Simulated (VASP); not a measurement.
# BN (P6_3mc) in VASP: single point with PBEsol

Aim: the single point of BN with PBEsol.

Everything below comes from runs of VASP 6.6.1. Logs are shortened: lines on timing, memory, paths and dates and some standing lists are left out, and cuts for length are marked.

### Step 1. The cell of the first run

The structure is hexagonal, space group P6_3mc (No. 186). Conventional cell: a = 2.564 Å, b = 2.564 Å, c = 4.187 Å, α = 90.00°, β = 90.00°, γ = 120.00°. Within 2.1 Å of B (site symmetry 3m) lie 4 N at 1.57 Å. N (site symmetry 3m) has 4 B at 1.57 Å within 2.1 Å.

### Step 2. Single point, PBEsol

INCAR reads:

```
SYSTEM = BN
  PREC = Accurate
  ENCUT = 600
  EDIFF = 1E-6
  ISMEAR = 0
  SIGMA = 0.1
  LREAL = .False.
  LASPH = .True.
  NELM = 120
  ALGO = Normal
  ISIF = 2
  LWAVE = .False.
  LCHARG = .True.
  GGA = PS
  LELF = .True.
  LVHAR = .True.
  NBANDS = 16
  GGA_COMPAT = .False.
```

KPOINTS reads:

```
Automatic mesh
0
Gamma
  9 9 4
  0 0 0
```

POSCAR reads:

```
BN
1.0
    2.5639710000      0.0000000000      0.0000000000
   -1.2819850000      2.2204640000      0.0000000000
    0.0000000000      0.0000000000      4.1869460000
B N
2 2
Direct
    0.0000000000      0.0000000000      0.0000000000
    0.3333333300      0.6666666700      0.5000000000
    0.0000000000      0.0000000000      0.3750000000
    0.3333333300      0.6666666700      0.8750000000
```

Potentials or basis: VASP PAW PBE potentials, release 64 (B, N).

Command:

```sh
$ cat potpaw_PBE.64/B/POTCAR potpaw_PBE.64/N/POTCAR > POTCAR
$ mpirun -np 1 vasp_std > vasp.out
```

OUTCAR:

```text
SYSTEM = BN
   PREC = Accurate
   ENCUT = 600
   EDIFF = 1E-6
   ISMEAR = 0
   LREAL = .False.
   LASPH = .True.
   NELM = 120
   ISIF = 2
   GGA = PS

 ion  position               nearest neighbor table
   1  0.000  0.000  0.000-   3 1.57   4 1.57   4 1.57   4 1.57
   2  0.333  0.667  0.500-   4 1.57   3 1.57   3 1.57   3 1.57
   3  0.000  0.000  0.375-   1 1.57   2 1.57   2 1.57   2 1.57
   4  0.333  0.667  0.875-   2 1.57   1 1.57   1 1.57   1 1.57

  LATTYP: Found a hexagonal cell.
 ALAT       =     2.5639710000
 C/A-ratio  =     1.6329927289

  Lattice vectors:

 A1 = (   2.5639710000,   0.0000000000,   0.0000000000)
 A2 = (  -1.2819850000,   2.2204640000,   0.0000000000)
 A3 = (   0.0000000000,   0.0000000000,   4.1869460000)

Analysis of symmetry for initial positions (statically):
=====================================================================
 Subroutine PRICEL returns:
 Original cell was already a primitive cell.

 Routine SETGRP: Setting up the symmetry group for a
 hexagonal supercell.

 Subroutine GETGRP returns: Found 12 space group operations
 (whereof  6 operations were pure point group operations)
 out of a pool of 24 trial point group operations.

The static configuration has the point symmetry C_3v.
 The point group associated with its full space group is C_6v.

Analysis of symmetry for dynamics (positions and initial velocities):
=====================================================================
 Subroutine PRICEL returns:
 Original cell was already a primitive cell.

 Routine SETGRP: Setting up the symmetry group for a
 hexagonal supercell.

 Subroutine GETGRP returns: Found 12 space group operations
 (whereof  6 operations were pure point group operations)
 out of a pool of 24 trial point group operations.

The dynamic configuration has the point symmetry C_3v.
 The point group associated with its full space group is C_6v.

 Subroutine INISYM returns: Found 12 space group operations
 (whereof  6 operations are pure point group operations),
 and found     1 'primitive' translations

----------------------------------------------------------------------------------------

                                     Primitive cell

  volume of cell :      23.8371

  direct lattice vectors                    reciprocal lattice vectors
     2.563971000  0.000000000  0.000000000     0.390020012  0.225178073  0.000000000
    -1.281985000  2.220464000  0.000000000     0.000000000  0.450356322  0.000000000
     0.000000000  0.000000000  4.186946000     0.000000000  0.000000000  0.238837568

  length of vectors
     2.563971000  2.563970732  4.186946000     0.450356275  0.450356322  0.238837568

  position of ions in fractional coordinates (direct lattice)
     0.000000000  0.000000000  0.000000000
     0.333333330  0.666666670  0.500000000
     0.000000000  0.000000000  0.375000000
     0.333333330  0.666666670  0.875000000

  ion indices of the primitive-cell ions
   primitive index   ion index
                 1           1
                 2           2
                 3           3
                 4           4

----------------------------------------------------------------------------------------

 KPOINTS: Automatic mesh

Automatic generation of k-mesh.
 Grid dimensions read from file:
 generate k-points for:    9    9    4

 Generating k-lattice:

  Cartesian coordinates                     Fractional coordinates (reciprocal lattice)
     0.043335557  0.025019786  0.000000000     0.111111111  0.000000000  0.000000000
     0.000000000  0.050039591  0.000000000     0.000000000  0.111111111  0.000000000
     0.000000000  0.000000000  0.059709392     0.000000000  0.000000000  0.250000000

  Length of vectors
     0.050039586  0.050039591  0.059709392

  Shift w.r.t. Gamma in fractional coordinates (k-lattice)
     0.000000000  0.000000000  0.000000000

 Subroutine IBZKPT returns following result:
 ===========================================

 Found     36 irreducible k-points:

 Following reciprocal coordinates:
            Coordinates               Weight
  0.000000  0.000000  0.000000      1.000000
  0.111111  0.000000  0.000000      6.000000
  0.222222  0.000000  0.000000      6.000000
  0.333333  0.000000  0.000000      6.000000
  0.444444  0.000000  0.000000      6.000000
  0.111111  0.111111  0.000000      6.000000
[... 16 lines left out ...]
  0.333333  0.222222  0.250000     24.000000
  0.333333  0.333333  0.250000      4.000000
 [... further k-points ...]
   k-points           NKPTS =     36   k-points in BZ     NKDIM =     36   number of bands    NBANDS=     16
   number of dos      NEDOS =    301   number of ions     NIONS =      4
   total plane-waves  NPLWV =  14400
   dimension x,y,z NGX =    20 NGY =   20 NGZ =   36
   dimension x,y,z NGXF=    40 NGYF=   40 NGZF=   72
   ions per type =               2   2
   NGX,Y,Z   is equivalent  to a cutoff of  12.97, 12.97, 14.29 a.u.
   NGXF,Y,Z  is equivalent  to a cutoff of  25.94, 25.94, 28.59 a.u.
 SYSTEM =  BN
   PREC   = accura    normal or accurate (medium, high low for compatibility)
   ISTART =      0    job   : 0-new  1-cont  2-samecut
   ICHARG =      2    charge: 1-file 2-atom 10-const
   ISPIN  =      1    spin polarized calculation?
   LNONCOLLINEAR =      F non collinear calculations
   LSORBIT =      F    spin-orbit coupling
   LASPH  =      T    aspherical Exc in radial PAW
   ENCUT  =  600.0 eV  44.10 Ry    6.64 a.u.   5.12  5.12  8.36*2*pi/ulx,y,z
   NELM   =    120;   NELMIN=  2; NELMDL= -5     # of ELM steps
   EDIFF  = 0.1E-05   stopping-criterion for ELM
   LREAL  =      F    real-space projection
   EDIFFG = 0.1E-04   stopping-criterion for IOM
   NSW    =      0    number of steps for IOM
   IBRION =     -1    ionic relax: 0-MD 1-quasi-New 2-CG
   NFREE  =      0    steps in history (QN), initial steepest desc. (CG)
   ISIF   =      2    stress and relaxation
   ISYM   =      2    0-nonsym 1-usesym 2-fastsym
   POTIM  = 0.5000    time-step for ionic-motion
   TEBEG  =    0.0;   TEEND  =   0.0 temperature during run
   PSTRESS=    0.0 pullay stress
   NELECT =      16.0000    total number of electrons
   NUPDOWN=      -1.0000    fix difference up-down
   EMIN   =  10.00;   EMAX   =-10.00  energy-range for DOS
   EFERMI =   0.00;   METHOD = LEGACY
   ISMEAR =     0;   SIGMA  =   0.10  broadening in eV -4-tet -1-fermi 0-gaus
   EFERMI_NEDOS =   21; number of points for ismear=-14 and -15
   IALGO  =     38    algorithm
   IMIX   =      4    mixing-type and parameters
     AMIX     =   0.40;   BMIX     =  1.00
     AMIX_MAG =   1.60;   BMIX_MAG =  1.00
  volume/ion in A,a.u.               =       5.96        40.22
  Fermi-wavevector in a.u.,A,eV,Ry     =   1.433387  2.708708 27.954502  2.054598
  Thomas-Fermi vector in A             =   2.552911
   LORBIT       =      0    0 simple, 1 ext, 2 COOP (PROOUT), +10 PAW based schemes
   GGA     = PS    functional components
   LHFCALC =     F    Hartree Fock is set to
   AEXX    =    0.0000 exact exchange contribution
   IVDW    =     0    specifies the selected vdW correction
   LEPSILON=     F    determine dielectric tensor
   LRPA    =     F    only Hartree local field effects (RPA)
 non-spin polarized calculation
 Gauss-broadening in eV      SIGMA  =   0.10
  energy-cutoff  :      600.00
  volume of cell :       23.84
 maximum number of plane-waves:       814
   NGX = 11   NGY = 11   NGZ = 17

 number of electron      16.0000001 magnetization

 Free energy of the ion-electron system (eV)
  ---------------------------------------------------
  ext. energy  EPLUGINS =         0.00000000
  ---------------------------------------------------
  free energy    TOTEN  =       -36.62175620 eV

  energy without entropy =      -36.62175620  energy(sigma->0) =      -36.62175620

 E-fermi :   7.7937     XC(G=0): -12.9625

 val. band max:        7.3925591330   @ k =   0.0000   0.0000   0.0000
 cond. band min:      12.4404988325   @ k =   0.3333   0.3333   0.0000
 fundamental gap:      5.0479396995
 Fermi energy:         7.7937212056

 k-point     1 :       0.0000    0.0000    0.0000
  band No.  band energies     occupation
      1     -12.9184      2.00000
      2      -8.6416      2.00000
      3      -3.4847      2.00000
      4       5.1847      2.00000
      5       5.1847      2.00000
      6       7.1879      2.00000
[... 8 lines left out ...]
     15      19.1744      0.00000
     16      23.5163      0.00000

 k-point     2 :       0.1111    0.0000    0.0000
  band No.  band energies     occupation
      1     -12.6532      2.00000
      2      -8.4425      2.00000
      3      -3.2227      2.00000
      4       4.0177      2.00000
      5       4.7099      2.00000
      6       6.4236      2.00000
[... 8 lines left out ...]
     15      19.9275      0.00000
     16      23.0863      0.00000

 k-point     3 :       0.2222    0.0000    0.0000
  band No.  band energies     occupation
      1     -11.8736      2.00000
      2      -7.9034      2.00000
      3      -2.4555      2.00000
      4       1.5498      2.00000
      5       3.7484      2.00000
      6       4.2829      2.00000
[... 8 lines left out ...]
     15      21.7130      0.00000
     16      22.3654      0.00000

 k-point     4 :       0.3333    0.0000    0.0000
  band No.  band energies     occupation
      1     -10.6462      2.00000
      2      -7.3001      2.00000
      3      -1.2862      2.00000
      4      -0.8019      2.00000
      5       1.9505      2.00000
      6       2.8900      2.00000
[... 8 lines left out ...]
     15      23.2155      0.00000
     16      23.6482      0.00000
[... 324 lines left out ...]
 k-point    22 :       0.2222    0.2222    0.2500
  band No.  band energies     occupation
      1      -9.6381      2.00000
      2      -7.6370      2.00000
      3      -1.1645      2.00000
      4      -0.0344      2.00000
      5       1.4971      2.00000
      6       1.5874      2.00000
[... 8 lines left out ...]
     15      22.4615      0.00000
     16      23.2402      0.00000

 k-point    23 :       0.3333    0.2222    0.2500
  band No.  band energies     occupation
      1      -8.3974      2.00000
      2      -7.3417      2.00000
      3      -1.8410      2.00000
      4      -0.8539      2.00000
      5       0.2121      2.00000
      6       2.0987      2.00000
[... 8 lines left out ...]
     15      22.9583      0.00000
     16      23.8315      0.00000

 k-point    24 :       0.3333    0.3333    0.2500
  band No.  band energies     occupation
      1      -7.5703      2.00000
      2      -7.5703      2.00000
      3      -1.4693      2.00000
      4      -0.8189      2.00000
      5      -0.8189      2.00000
      6       1.2013      2.00000
[... 8 lines left out ...]
     15      23.6111      0.00000
     16      23.6111      0.00000

 [... further k-points ...]

------------------------ aborting loop because EDIFF is reached ----------------------------------------

  FORCE on cell =-STRESS in cart. coord.  units (eV):
  Direction    XX          YY          ZZ          XY          YZ          ZX
  --------------------------------------------------------------------------------------
  -------------------------------------------------------------------------------------
  Total       -1.3293822     -1.3293822      0.4767125     -0.0000003      0.0000000      0.0000000
  in kB      -89.3524047    -89.3524031     32.0415057     -0.0000201      0.0000000      0.0000000
  external PRESSURE =     -48.8877673 kB  Pullay stress =       0.0000000 kB

 VOLUME and BASIS-vectors are now :
 -----------------------------------------------------------------------------
  energy-cutoff  :      600.00
  volume of cell :       23.84
      direct lattice vectors                 reciprocal lattice vectors
     2.563971000  0.000000000  0.000000000     0.390020012  0.225178073  0.000000000
    -1.281985000  2.220464000  0.000000000     0.000000000  0.450356322  0.000000000
     0.000000000  0.000000000  4.186946000     0.000000000  0.000000000  0.238837568

 POSITION                                       TOTAL-FORCE (eV/Angst)
 -----------------------------------------------------------------------------------
      0.00000      0.00000      0.00000         0.000000      0.000000      0.021415
      0.00000      1.48031      2.09347        -0.000000      0.000000      0.021415
      0.00000      0.00000      1.57010        -0.000000      0.000000     -0.021415
      0.00000      1.48031      3.66358         0.000000      0.000000     -0.021415
 -----------------------------------------------------------------------------------
    total drift:                                0.000009     -0.000005     -0.000160

  FREE ENERGIE OF THE ION-ELECTRON SYSTEM (eV)
  ---------------------------------------------------
  free  energy   TOTEN  =       -36.6217561996 eV

  energy  without entropy=      -36.6217561996  energy(sigma->0) =      -36.62175620
```

Run time: 16 s. Hardware: 1 thread of AMD EPYC 7R43 (Zen 3), shared host; peak memory 0.1 GiB.

Results:

| Property | Result |
| --- | --- |
| Free energy | -36.6218 eV |
| Pressure | -4.9 GPa |
| Largest force | 0.021 eV/Å |
| Band gap on the k mesh | 5.05 eV (least direct gap 8.09 eV) |

Forces on the atoms (eV/Å):
```
B    0.000  0.000  0.021
B    0.000  0.000  0.021
N    0.000  0.000 -0.021
N    0.000  0.000 -0.021
```

Levels at points of the mesh, in eV from the valence-band top:
| k point | band 6 | band 7 | band 8 | band 9 | band 10 | band 11 |
| --- | --- | --- | --- | --- | --- | --- |
| (0.00, 0.00, 0.00) | -0.20 | 0.00 | 0.00 | 8.17 | 8.17 | 8.90 |
| (0.00, 0.00, 0.50) | -1.23 | -1.23 | -1.23 | 9.18 | 9.18 | 9.75 |

Caveat: the stress differs along the axes, from -9 to 3 GPa; the PAW data sets were made with another functional, which shifts forces and pressure a little. A k mesh can miss the band edges.
